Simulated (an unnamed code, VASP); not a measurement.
# Two plane-wave programs on FeSi

```xyz
8
Lattice="4.3134 0.0000 0.0000 0.0000 4.3134 0.0000 0.0000 0.0000 4.3134" Properties=species:S:1:pos:R:3 pbc="T T T"
Fe    0.6004    0.6004    0.6004
Fe    1.5563    3.7130    2.7571
Fe    2.7571    1.5563    3.7130
Fe    3.7130    2.7571    1.5563
Si    3.6322    3.6322    3.6322
Si    2.8379    0.6812    1.4755
Si    1.4755    2.8379    0.6812
Si    0.6812    1.4755    2.8379
```

Alike in both runs: functional PBEsol; k mesh 8 × 8 × 8; occupations gaussian, width 0.01 eV; no spin polarisation.

The unnamed code relaxed the structure, and its values are those at the end. VASP's run is a single point on that final structure, the one shown.

|  | VASP | unnamed code |
| --- | --- | --- |
| version | VASP 6.6.1 | unnamed code |
| potentials or method | VASP PAW PBE potentials, release 64 (Fe, Si) | scalar-relativistic, plane waves, PAW |
| plane-wave cutoff (eV) | 520 | 420 |
| valence electrons in the cell | 48 | 80 |

The unnamed code gave:

| Property | Result |
| --- | --- |
| gap on the k mesh at the Fermi level (eV) | 0.14 |
| least direct gap on the mesh (eV) | 0.17 |
| pressure (GPa) | 17.1 |
| rms of the force components (eV/Å) | 0.001 |

**Question.** Estimate VASP's values.

**Answer.** gap on the k mesh at the Fermi level (eV): 0.14; least direct gap on the mesh (eV): 0.17; pressure (GPa): 18.0; rms of the force components (eV/Å): 0.021.

VASP's potentials were made for PBE, not for PBEsol. VASP's potentials hold 48 valence electrons a cell and the unnamed code's 80, so a difference there can come from the potentials and not from the codes. The unnamed code's warnings: stress scf threshold loose.

How long it took:

- unnamed code: 41 s of wall time on 2 threads of an Arm Neoverse V1, started by `dft run input.yaml --threads 2 --pin off --max-ram 5120MiB --backend cpu --events-out ev --progress --plain --runs-dir out`.

Each run was timed once on a shared host, so it is rough. The unnamed code's time covers its whole relaxation, of 4 steps. The unnamed code was a development build.
